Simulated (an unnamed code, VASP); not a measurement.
Be3Bi: VASP beside the unnamed code

```
Be Bi
1.0
     6.25352    0.00000    0.00000
    -3.12676    5.41571    0.00000
     0.00000    0.00000    3.57909
Be Bi
6 2
Direct
  0.21027 0.19561 0.25000
  0.01466 0.21027 0.75000
  0.80439 0.01466 0.25000
  0.78973 0.80439 0.75000
  0.98534 0.78973 0.25000
  0.19561 0.98534 0.75000
  0.33333 0.66667 0.25000
  0.66667 0.33333 0.75000
```

Alike in both runs: functional PBE; k mesh 6 × 6 × 10; occupations gaussian, width 0.1 eV; no spin polarisation.

The unnamed code relaxed the structure, and its values are those at the end. VASP's run is a single point on that final structure, the one shown.

|  | VASP | unnamed code |
| --- | --- | --- |
| version | VASP 6.6.1 | unnamed code |
| potentials or method | VASP PAW PBE potentials, release 64 (Be, Bi_d) | scalar-relativistic, plane waves, PAW |
| plane-wave cutoff (eV) | 600 | 420 |
| valence electrons in the cell | 42 | 42 |

```csv
,VASP,unnamed code,unnamed code less VASP
gap on the k mesh at the Fermi level (eV),none,none,-
pressure (GPa),0.1,0.0,-0.09
rms of the force components (eV/Å),0.005,0.002,-0.0030
```

A gap of «none» marks a metal or a gap that the smearing closes. With one functional, cell and mesh, what is left measures potentials, basis and numerics.

Spin-orbit coupling is off throughout.

Run times:

- unnamed code: 72 s of wall time on 1 thread of an Intel Xeon Platinum 8259CL (Skylake/Cascade Lake), started by `dft run input.yaml --threads 1 --pin off --max-ram 2560MiB --backend cpu --events-out ev --progress --plain --runs-dir out`.

Each run was timed once on a shared host, so it is rough. The unnamed code's time covers its whole relaxation, of 5 steps. The unnamed code was a development build. These times show the scale of the cost.
